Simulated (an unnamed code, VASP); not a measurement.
One calculation of Ta, two programs

INCAR

```
SYSTEM = Ta
  PREC = Accurate
  ENCUT = 520
  EDIFF = 1E-6
  ISMEAR = 0
  SIGMA = 0.15
  LREAL = Auto
  LASPH = .TRUE.
  NELM = 100
  ALGO = Fast
  ISIF = 2
  LWAVE = .FALSE.
  LCHARG = .FALSE.
  GGA = PS
  NBANDS = 102
  KPAR = 4
```

File KPOINTS:

```
Automatic mesh
0
G
  9 9 3
  0 0 0
```

Contents of POSCAR:

```
Ta
1.0
   -4.9704540615      0.0000000000      0.0000000000
   -2.4852270307     -4.3045394856      0.0000000000
    0.0000000000      0.0000000000     17.7367392103
Ta
16
Direct
    0.3231711699      0.6768288301      0.4128336848
    0.3231711699      0.6768288301      0.8846436103
    0.6768288301      0.0000000000      0.8846436103
    0.6768288301      0.0000000000      0.4128336848
    0.0000000000      0.3231711699      0.4128336848
    0.0000000000      0.3231711699      0.8846436103
    0.6768288301      0.3231711699      0.1769287221
    0.6768288301      0.3231711699      0.6487386475
    0.3231711699      1.0000000000      0.1769287221
    0.3231711699      1.0000000000      0.6487386475
    0.0000000000      0.6768288301      0.1769287221
    0.0000000000      0.6768288301      0.6487386475
    0.6666666667      0.6666666667      0.2948812034
    0.6666666667      0.6666666667      0.7666911289
    0.3333333333      0.3333333333      0.0589762407
    0.3333333333      0.3333333333      0.5307861662
```

Input for the unnamed code:

```yaml
crystal:
  lattice:
    - [-4.9704540615, 0.0, 0.0]
    - [-2.4852270307, -4.3045394856, 0.0]
    - [0.0, 0.0, 17.7367392103]
  atoms:
    - { symbol: Ta, position: [0.3231711699, 0.6768288301, 0.4128336848] }
    - { symbol: Ta, position: [0.3231711699, 0.6768288301, 0.8846436103] }
    - { symbol: Ta, position: [0.6768288301, 0.0, 0.8846436103] }
    - { symbol: Ta, position: [0.6768288301, 0.0, 0.4128336848] }
    - { symbol: Ta, position: [0.0, 0.3231711699, 0.4128336848] }
    - { symbol: Ta, position: [0.0, 0.3231711699, 0.8846436103] }
    - { symbol: Ta, position: [0.6768288301, 0.3231711699, 0.1769287221] }
    - { symbol: Ta, position: [0.6768288301, 0.3231711699, 0.6487386475] }
    - { symbol: Ta, position: [0.3231711699, 1.0, 0.1769287221] }
    - { symbol: Ta, position: [0.3231711699, 1.0, 0.6487386475] }
    - { symbol: Ta, position: [0.0, 0.6768288301, 0.1769287221] }
    - { symbol: Ta, position: [0.0, 0.6768288301, 0.6487386475] }
    - { symbol: Ta, position: [0.6666666667, 0.6666666667, 0.2948812034] }
    - { symbol: Ta, position: [0.6666666667, 0.6666666667, 0.7666911289] }
    - { symbol: Ta, position: [0.3333333333, 0.3333333333, 0.0589762407] }
    - { symbol: Ta, position: [0.3333333333, 0.3333333333, 0.5307861662] }
basis:
  ecutwfc: 420
kpoints:
  mp_grid: { grid: [9, 9, 3] }
hamiltonian:
  xc: pbesol
scf:
  occupations: { method: gaussian, width: 0.15 }
output:
  forces: true
  stress: true
  eigenvalues: true
  write_density: true
  write_potential: true
  elf: true
  volumetric_format: npy
```

Alike in both runs: task single point; functional PBEsol; k mesh 9 × 9 × 3; occupations gaussian, width 0.15 eV; no spin polarisation.

```csv
,VASP,unnamed code
version,VASP 6.6.1,unnamed code
potentials or method,"VASP PAW PBE potentials, release 64 (Ta_pv)","scalar-relativistic, plane waves, PAW"
plane-wave cutoff (eV),520,420
valence electrons in the cell,176,208
```

|  | VASP | unnamed code | unnamed code less VASP |
| --- | --- | --- | --- |
| gap on the k mesh at the Fermi level (eV) | none | none | - |
| pressure (GPa) | -2.8 | -2.9 | -0.09 |
| traceless stress, the component that is largest in VASP (GPa) | -0.21 | -0.24 | -0.033 |
| rms of the force components (eV/Å) | 0.372 | 0.371 | -0.0006 |

VASP's potentials were made for PBE, not for PBEsol. Atom by atom the forces differ by 0.003 eV/Å (rms over components). A gap of «none» marks a metal or a gap that the smearing closes. VASP's potentials hold 176 valence electrons a cell and the unnamed code's 208, so a difference there can come from the potentials and not from the codes.

Spin-orbit coupling is off throughout.

Time and hardware:

|  | unnamed code | VASP |
| --- | --- | --- |
| wall time | 154 s | not given |
| run on | 2 threads | 4 cores (one MPI rank each) |
| processor | Intel Xeon Platinum 8259CL (Skylake/Cascade Lake) | virtual AMD Turin |
| launch command | `dft run input.yaml --threads 2 --pin off --max-ram 5120MiB --backend cpu --events-out ev --progress --plain --runs-dir out` | `mpirun -np 4 vasp_std > vasp.out` |

Each time is that of a single run on a shared host, so it is rough. A run may also have computed things that aren't shown. The unnamed code was a development build.
